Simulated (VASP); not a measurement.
# TiO2 (P4_2/mnm) in VASP: single point with HSE06

Aim: the single point of TiO2 with HSE06.

Program: VASP 6.6.1. These are calculated values, not measurements. Logs are shortened: lines on timing, memory, paths and dates and some standing lists are left out, and cuts for length are marked.

### 1 The cell of the first run

The structure is tetragonal, space group P4_2/mnm (No. 136). Conventional cell: a = 4.597 Å, b = 4.597 Å, c = 2.954 Å, α = 90.00°, β = 90.00°, γ = 90.00°. Ti (site symmetry mmm) has 6 O at 1.95 to 1.98 Å within 2.6 Å. Within 2.6 Å of O (site symmetry m2m) lie 3 Ti at 1.95 to 1.98 Å and 1 O at 2.54 Å.

### 2 Single point, HSE06

POSCAR

```
TiO2
1.0
    4.5968419236      0.0000000000      0.0000000000
    0.0000000000      4.5968419236      0.0000000000
    0.0000000000      0.0000000000      2.9535082152
Ti O
2 4
Direct
    0.5000000000      0.5000000000      0.5000000000
    0.0000000000      0.0000000000      0.0000000000
    0.1953571233      0.8046428767      0.5000000000
    0.8046428767      0.1953571233      0.5000000000
    0.3046428767      0.3046428767      0.0000000000
    0.6953571233      0.6953571233      0.0000000000
```

INCAR.step1

```
SYSTEM = TiO2
ALGO = Normal ; EDIFF = 1E-5
ENCUT = 520 ; GGA = PE
ISIF = 2 ; ISMEAR = 0
KPAR = 4 ; LASPH = .True.
LCHARG = .False. ; LREAL = .False.
LWAVE = .True. ; NBANDS = 33
NELM = 100 ; PREC = Accurate
SIGMA = 0.01
```

INCAR.step2

```
SYSTEM = TiO2
ALGO = Normal ; EDIFF = 1E-6
ENCUT = 520 ; GGA = PE
HFSCREEN = 0.2079 ; ISIF = 2
ISMEAR = 0 ; ISTART = 1
KPAR = 4 ; LASPH = .True.
LCHARG = .False. ; LHFCALC = .True.
LREAL = .False. ; LWAVE = .False.
NBANDS = 33 ; NELM = 100
PREC = Accurate ; PRECFOCK = Fast
SIGMA = 0.01
```

KPOINTS

```
k-points
0
Gamma
  4 4 6
  0 0 0
```

Potentials or basis: VASP PAW PBE potentials, release 64 (Ti_sv, O).

On the command line:

```bash
> cat potpaw_PBE.64/Ti_sv/POTCAR potpaw_PBE.64/O/POTCAR > POTCAR
> cp INCAR.step1 INCAR
> mpirun -np 4 vasp_std > vasp.out
> cp INCAR.step2 INCAR
> mpirun -np 4 vasp_std > vasp.out
```

OUTCAR:

```text
SYSTEM = TiO2
   EDIFF = 1E-6
   ENCUT = 520
   GGA = PE
   HFSCREEN = 0.2079
   ISIF = 2
   ISMEAR = 0
   ISTART = 1
   LASPH = .True.
   LHFCALC = .True.
   LREAL = .False.
   NELM = 100
   PREC = Accurate
   PRECFOCK = Fast

 ion  position               nearest neighbor table
   1  0.500  0.500  0.500-   5 1.95   6 1.95   5 1.95   6 1.95   3 1.98   4 1.98
   2  0.000  0.000  0.000-   3 1.95   4 1.95   3 1.95   4 1.95   5 1.98   6 1.98
   3  0.195  0.805  0.500-   2 1.95   2 1.95   1 1.98
   4  0.805  0.195  0.500-   2 1.95   2 1.95   1 1.98
   5  0.305  0.305  0.000-   1 1.95   1 1.95   2 1.98
   6  0.695  0.695  0.000-   1 1.95   1 1.95   2 1.98

  LATTYP: Found a simple tetragonal cell.
 ALAT       =     4.5968419236
 C/A-ratio  =     0.6425081098

  Lattice vectors:

 A1 = (   4.5968419236,   0.0000000000,   0.0000000000)
 A2 = (   0.0000000000,   4.5968419236,   0.0000000000)
 A3 = (   0.0000000000,   0.0000000000,   2.9535082152)

Analysis of symmetry for initial positions (statically):
=====================================================================
 Subroutine PRICEL returns:
 Original cell was already a primitive cell.

 Routine SETGRP: Setting up the symmetry group for a
 simple tetragonal supercell.

 Subroutine GETGRP returns: Found 16 space group operations
 (whereof  8 operations were pure point group operations)
 out of a pool of 16 trial point group operations.

The static configuration has the point symmetry D_2h.
 The point group associated with its full space group is D_4h.

Analysis of symmetry for dynamics (positions and initial velocities):
=====================================================================
 Subroutine PRICEL returns:
 Original cell was already a primitive cell.

 Routine SETGRP: Setting up the symmetry group for a
 simple tetragonal supercell.

 Subroutine GETGRP returns: Found 16 space group operations
 (whereof  8 operations were pure point group operations)
 out of a pool of 16 trial point group operations.

The dynamic configuration has the point symmetry D_2h.
 The point group associated with its full space group is D_4h.

 Subroutine INISYM returns: Found 16 space group operations
 (whereof  8 operations are pure point group operations),
[... 108 lines left out ...]
   NFREE  =      0    steps in history (QN), initial steepest desc. (CG)
   ISIF   =      2    stress and relaxation
   ISYM   =      3    0-nonsym 1-usesym 2-fastsym
   POTIM  = 0.5000    time-step for ionic-motion
   TEBEG  =    0.0;   TEEND  =   0.0 temperature during run
   PSTRESS=    0.0 pullay stress
   NELECT =      48.0000    total number of electrons
   NUPDOWN=      -1.0000    fix difference up-down
   EMIN   =  10.00;   EMAX   =-10.00  energy-range for DOS
   EFERMI =   0.00;   METHOD = LEGACY
   ISMEAR =     0;   SIGMA  =   0.01  broadening in eV -4-tet -1-fermi 0-gaus
   EFERMI_NEDOS =   21; number of points for ismear=-14 and -15
   IALGO  =     38    algorithm
   IMIX   =      1    mixing-type and parameters
     AMIX     =   0.40;   BMIX     =  1.00
     AMIX_MAG =   1.60;   BMIX_MAG =  1.00
  volume/ion in A,a.u.               =      10.40        70.19
  Fermi-wavevector in a.u.,A,eV,Ry     =   1.499925  2.834447 30.610037  2.249774
  Thomas-Fermi vector in A             =   2.611492
   LORBIT       =      0    0 simple, 1 ext, 2 COOP (PROOUT), +10 PAW based schemes
   GGA     = PE    functional components
   LHFCALC =     T    Hartree Fock is set to
   PRECFOCK=fast      Normal, Fast or Accurate (Low or Medium for compatibility)
   ENCUT4O =  -1.0   cutoff for four orbital integrals eV
   NKREDX  =     1    reduce k-point grid by
   NKREDY  =     1    reduce k-point grid by
   NKREDZ  =     1    reduce k-point grid by
   AEXX    =    0.2500 exact exchange contribution
   HFSCREEN=    0.2079 screening length (either q_TF or 0.3 A-1)
   HFSCREENC=   0.2079 screening length for correlation (either q_TF or 0.3 A-1)
   ENCUTFOCK=  -1.0 apply spherical cutoff to Coloumb kernel
   IVDW    =     0    specifies the selected vdW correction
   LEPSILON=     F    determine dielectric tensor
   LRPA    =     F    only Hartree local field effects (RPA)
 non-spin polarized calculation
 Gauss-broadening in eV      SIGMA  =   0.01
  energy-cutoff  :      520.00
  volume of cell :       62.41
 maximum number of plane-waves:      1698
 NGX is ok and might be reduce to    36

 number of electron      48.0000021 magnetization

 Free energy of the ion-electron system (eV)
  ---------------------------------------------------
  ext. energy  EPLUGINS =         0.00000000
  ---------------------------------------------------
  free energy    TOTEN  =       -66.25724378 eV

  energy without entropy =      -66.25724378  energy(sigma->0) =      -66.25724378

 E-fermi :   4.0085     XC(G=0):  -9.3705

 val. band max:        3.9015834582   @ k =   0.0000   0.0000   0.0000
 cond. band min:       7.2537385717   @ k =   0.0000   0.0000   0.0000
 fundamental gap:      3.3521551135
 Fermi energy:         4.0085344696

 k-point     1 :       0.0000    0.0000    0.0000
  band No.  band energies     occupation
      1     -57.3843      2.00000
      2     -57.3662      2.00000
      3     -32.0345      2.00000
      4     -32.0345      2.00000
      5     -31.8562      2.00000
      6     -31.8562      2.00000
[... 853 lines left out ...]
     32      11.4269      0.00000
     33      11.5109      0.00000

------------------------ aborting loop because EDIFF is reached ----------------------------------------

  FORCE on cell =-STRESS in cart. coord.  units (eV):
  Direction    XX          YY          ZZ          XY          YZ          ZX
  --------------------------------------------------------------------------------------
  -------------------------------------------------------------------------------------
  Total       -0.7998113     -0.7998113     -0.9145273     -0.0000000      0.0000000      0.0000000
  in kB      -20.5324518    -20.5324518    -23.4773957     -0.0000000      0.0000000      0.0000000
  external PRESSURE =     -21.5140998 kB  Pullay stress =       0.0000000 kB

 VOLUME and BASIS-vectors are now :
 -----------------------------------------------------------------------------
  energy-cutoff  :      520.00
  volume of cell :       62.41
      direct lattice vectors                 reciprocal lattice vectors
     4.596841924  0.000000000  0.000000000     0.217540654  0.000000000  0.000000000
     0.000000000  4.596841924  0.000000000     0.000000000  0.217540654  0.000000000
     0.000000000  0.000000000  2.953508215     0.000000000  0.000000000  0.338580402

 POSITION                                       TOTAL-FORCE (eV/Angst)
 -----------------------------------------------------------------------------------
      2.29842      2.29842      1.47675        -0.000000      0.000000      0.000000
      0.00000      0.00000      0.00000        -0.000000      0.000000      0.000000
      0.89803      3.69882      1.47675        -0.078706      0.078706      0.000000
      3.69882      0.89803      1.47675         0.078706     -0.078706     -0.000000
      1.40040      1.40040      0.00000         0.078706      0.078706     -0.000000
      3.19645      3.19645      0.00000        -0.078706     -0.078706      0.000000
 -----------------------------------------------------------------------------------
    total drift:                               -0.000003     -0.000002     -0.000001

  FREE ENERGIE OF THE ION-ELECTRON SYSTEM (eV)
  ---------------------------------------------------
  free  energy   TOTEN  =       -66.2572437803 eV

  energy  without entropy=      -66.2572437803  energy(sigma->0) =      -66.25724378
```

OUTCAR.step1:

```text
SYSTEM = TiO2
   EDIFF = 1E-5
   ENCUT = 520
   GGA = PE
   ISIF = 2
   ISMEAR = 0
[... 1101 lines left out ...]
      0.89803      3.69882      1.47675         0.057504     -0.057504      0.000000
      3.69882      0.89803      1.47675        -0.057504      0.057504     -0.000000
      1.40040      1.40040      0.00000        -0.057504     -0.057504      0.000000
      3.19645      3.19645      0.00000         0.057504      0.057504     -0.000000
 -----------------------------------------------------------------------------------
    total drift:                                0.000000      0.000000     -0.000000

  FREE ENERGIE OF THE ION-ELECTRON SYSTEM (eV)
  ---------------------------------------------------
  free  energy   TOTEN  =       -53.6438757360 eV

  energy  without entropy=      -53.6438757360  energy(sigma->0) =      -53.64387574
```

It took 29 min on 4 MPI ranks of Intel Xeon Platinum 8259CL at 2.50GHz (Skylake/Cascade Lake), shared host; peak memory 0.31 GiB.

Results:

- Free energy: -66.2572 eV
- Pressure: -2.2 GPa
- Largest force: 0.111 eV/Å
- Band gap on the k mesh: 3.35 eV

Forces on the atoms (eV/Å):
```
Ti   0.000  0.000  0.000
Ti   0.000  0.000  0.000
O   -0.079  0.079  0.000
O    0.079 -0.079  0.000
O    0.079  0.079  0.000
O   -0.079 -0.079  0.000
```

Stress tensor (GPa, compression positive):
```
-2.05  0.00  0.00
 0.00 -2.05  0.00
 0.00  0.00 -2.35
```

Caveat: the PAW data sets were made with another functional, which shifts forces and pressure a little. A k mesh can miss the band edges.
